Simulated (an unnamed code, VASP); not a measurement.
# RuPt7Se16: VASP beside the unnamed code

```
Ru Pt Se
1.0
     7.44800    0.00000    0.00000
    -3.72400    6.45016    0.00000
     0.00000    0.00000   10.12400
Ru Pt Se
1 7 16
Cartesian
  -3.7240 6.4502 0.0000
  -3.7240 6.4502 5.0620
  -1.8620 3.2251 0.0000
  -1.8620 3.2251 5.0620
  0.0000 6.4502 0.0000
  0.0000 6.4502 5.0620
  1.8620 3.2251 0.0000
  1.8620 3.2251 5.0620
  0.0000 2.1130 1.2879
  0.0000 2.1485 6.3623
  -1.8941 5.3937 1.2879
  -1.8634 5.3759 6.3623
  3.7240 2.1501 1.2664
  3.7240 2.1501 6.3645
  1.8941 5.3937 1.2879
  1.8634 5.3759 6.3623
  1.8606 1.0742 3.7617
  1.8299 1.0565 8.8361
  0.0000 4.3001 3.7595
  0.0000 4.3001 8.8576
  5.5874 1.0742 3.7617
  5.6181 1.0565 8.8361
  3.7240 4.3017 3.7617
  3.7240 4.3372 8.8361
```

Alike in both runs: task single point; functional PBEsol; k mesh 3 × 3 × 2; occupations gaussian, width 0.05 eV; collinear spin; Hubbard terms Ru d U = 2.0 eV.

|  | VASP | unnamed code |
| --- | --- | --- |
| version | VASP 6.6.1 | unnamed code |
| potentials or method | VASP PAW PBE potentials, release 64 (Ru_pv, Pt, Se) | scalar-relativistic, plane waves, PAW |
| plane-wave cutoff (eV) | 520 | 420 |
| valence electrons in the cell | 180 | 398 |

```tsv
	VASP	unnamed code	unnamed code less VASP
gap on the k mesh at the Fermi level (eV)	none	none	-
pressure (GPa)	-0.8	-1.0	-0.16
traceless stress, the component that is largest in VASP (GPa)	-0.98	-1.01	-0.038
rms of the force components (eV/Å)	0.009	0.001	-0.0085
```

VASP's potentials were made for PBE, not for PBEsol. The programs project onto different local orbitals, so the same U acts differently, and such runs can settle in different states. Atom by atom the forces differ by 0.009 eV/Å (rms over components). A gap of «none» marks a metal or a gap that the smearing closes. VASP's potentials hold 180 valence electrons a cell and the unnamed code's 398, so a difference there can come from the potentials and not from the codes. The unnamed code's warnings: filled band counts differ across k points, seeded moment not kept, specified occupation not kept, symmetry narrowed by occupation matrices.

Neither program's run includes spin-orbit coupling.

Cost of the runs:

- unnamed code: 29 s of wall time on 8 threads of an AMD EPYC 9R45 (Zen 5), started by `dft run input.yaml --threads 8 --pin off --max-ram 16384MiB --backend cpu --events-out ev --progress --plain --runs-dir out`.

Each time is that of a single run on a shared host, so it is rough. A time includes anything else that the run computed. The unnamed code was a development build.
